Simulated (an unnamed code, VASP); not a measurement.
Mg3Cd2Te3 in VASP and in the unnamed code

INCAR

```
SYSTEM = Mg3Cd2Te3
  PREC = Accurate
  ENCUT = 600
  EDIFF = 1E-6
  ISMEAR = 0
  SIGMA = 0.2
  LREAL = .False.
  LASPH = .True.
  NELM = 80
  ALGO = Fast
  ISIF = 3
  LWAVE = .False.
  LCHARG = .False.
  GGA = PE
  IBRION = 2
  NSW = 36
  EDIFFG = -0.08
```

Contents of KPOINTS:

```
regular mesh
0
Gamma
  4 4 2
  0 0 0
```

File POSCAR:

```
Mg3Cd2Te3
1.0
    4.6491979500      0.0000000000      0.0000000000
    0.0000000000      4.6537158400      0.0000000000
    0.0000000000      0.0000000000      9.0811574300
Mg Cd Te
3 2 3
Direct
    0.5000000000      0.0000000000      0.0000000000
    0.0000000000      0.5000000000      0.5000000000
    0.0000000000      0.5000000000      0.0000000000
    0.0000000000      0.0000000000      0.2413940000
    0.0000000000      0.0000000000      0.7586060000
    0.5000000000      0.5000000000      0.2466020100
    0.5000000000      0.5000000000      0.7533979900
    0.5000000000      0.0000000000      0.5000000000
```

Input for the unnamed code:

```yaml
crystal:
  lattice:
    - [4.64919795, 0.0, 0.0]
    - [0.0, 4.65371584, 0.0]
    - [0.0, 0.0, 9.08115743]
  atoms:
    - { symbol: Mg, position: [0.5, 0.0, 0.0] }
    - { symbol: Mg, position: [0.0, 0.5, 0.5] }
    - { symbol: Mg, position: [0.0, 0.5, 0.0] }
    - { symbol: Cd, position: [0.0, 0.0, 0.241394] }
    - { symbol: Cd, position: [0.0, 0.0, 0.758606] }
    - { symbol: Te, position: [0.5, 0.5, 0.24660201] }
    - { symbol: Te, position: [0.5, 0.5, 0.75339799] }
    - { symbol: Te, position: [0.5, 0.0, 0.5] }
basis:
  ecutwfc: 420
kpoints:
  mp_grid: { grid: [4, 4, 2] }
hamiltonian:
  xc: pbe
scf:
  occupations: { method: gaussian, width: 0.2 }
  lower_state_search: "off"
output:
  forces: true
  stress: true
  eigenvalues: true
relax:
  adjacent_minimum: "off"
  f_tol: 0.08
  max_steps: 16
  cell: { stress_tol: 0.8 }
```

Change from the starting cell: species swapped into the Fe2Pd3Au3 type (Pmmm, No. 47).

Alike in both runs: task relaxation of cell and atoms; functional PBE; k mesh 4 × 4 × 2; occupations gaussian, width 0.2 eV; no spin polarisation.

|  | VASP | unnamed code |
| --- | --- | --- |
| version | VASP 6.6.1 | unnamed code |
| potentials or method | VASP PAW PBE potentials, release 64 (Mg, Cd, Te) | scalar-relativistic, plane waves, PAW |
| plane-wave cutoff (eV) | 600 | 420 |
| valence electrons in the cell | 48 | 118 |

|  | VASP | unnamed code | unnamed code less VASP |
| --- | --- | --- | --- |
| gap on the k mesh at the Fermi level, each at its own relaxed structure (eV) | none | none | - |
| relaxed volume (Å³/atom) | 25.97 | 26.41 | +0.443 |
| relaxed length of the cell vector where the two differ most in proportion (Å) | 5.149 | 4.965 | -0.1840 |

A gap of «none» marks a metal or a gap that the smearing closes. VASP's potentials hold 48 valence electrons a cell and the unnamed code's 118, so a difference there can come from the potentials and not from the codes.

Neither program's run includes spin-orbit coupling.

Time and hardware:

|  | VASP | unnamed code |
| --- | --- | --- |
| wall time | not given | 93 s |
| run on | 1 core | 1 thread |
| processor | AMD EPYC 9R45 (Zen 5) | Intel Xeon Platinum 8375C (Ice Lake) |
| launch command | `mpirun -np 1 vasp_std > vasp.out` | `dft run input.yaml --threads 1 --pin off --max-ram 2560MiB --backend cpu --events-out ev --progress --plain --runs-dir out` |

Each time is that of a single run on a host shared with other jobs, which can slow it. The unnamed code's time covers its whole relaxation, of 6 steps. The unnamed code was a development build. These times show the scale of the cost.
